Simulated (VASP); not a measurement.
Runs of VASP 6.6.1 on Si2Sn. Symmetry: P-3m1, No. 164, trigonal system. The conventional cell has a = 4.120 Å, b = 4.120 Å, c = 10.085 Å, α = 90.00°, β = 90.00°, γ = 120.00°. Si (site symmetry 3m) has 4 Si at 2.35 to 2.48 Å within 3.1 Å. Within 3.1 Å of Si (site symmetry 3m) lie 1 Si at 2.35 Å and 3 Sn at 2.55 Å. Within 3.4 Å of Sn (site symmetry 3m) lie 3 Si at 2.55 Å and 1 Sn at 2.82 Å. 

| level | spin | cutoff (eV) | smearing | gap on the mesh (eV) | pressure (GPa) | largest force (eV/Å) |
| --- | --- | --- | --- | --- | --- | --- |
| r2SCAN | off | 550 | fermi-dirac 0.02 eV | 0.31 | (a) | 0.01 |
| PBE | off | 500 | fermi-dirac 0.02 eV | 0.07 | 1.4 | 0.06 |
| PBE | off | 500 | methfessel-paxton 0.5 eV | (b) | 1.4 | 0.09 |
| PBE | collinear, zero start | 500 | fermi-dirac 0.02 eV | 0.07 | 1.4 | 0.06 |
| PBE | off | 500 | gaussian 0.2 eV | 0.10 | 1.5 | 0.10 |

Alike in all rows: task single point; potentials or basis VASP PAW PBE potentials, release 64 (Si, Sn_d); cell as given; k mesh 6 × 6 × 2.

Task: Fill in the values left out.

Result: (a) -0.2; (b) 0.09.

Caveats: spin-orbit coupling is left out, which moves the levels of the heavy elements; the PAW data sets were made with another functional, which shifts forces and pressure a little (at least some runs).

A k mesh can miss the band edges, and the runs leave out spin-orbit coupling on Sn.

Wall-clock times with 6 atoms in the input: PBE single point (4 runs), 53 s to 4.9 min each on one MPI rank of Intel Xeon 8481C; r2SCAN single point, 3.9 min on one MPI rank of Intel Xeon (Emerald Rapids). Launch command: `mpirun -np 1 vasp_std > vasp.out`. This isn't a like-for-like benchmark. The hosts were shared with other jobs.
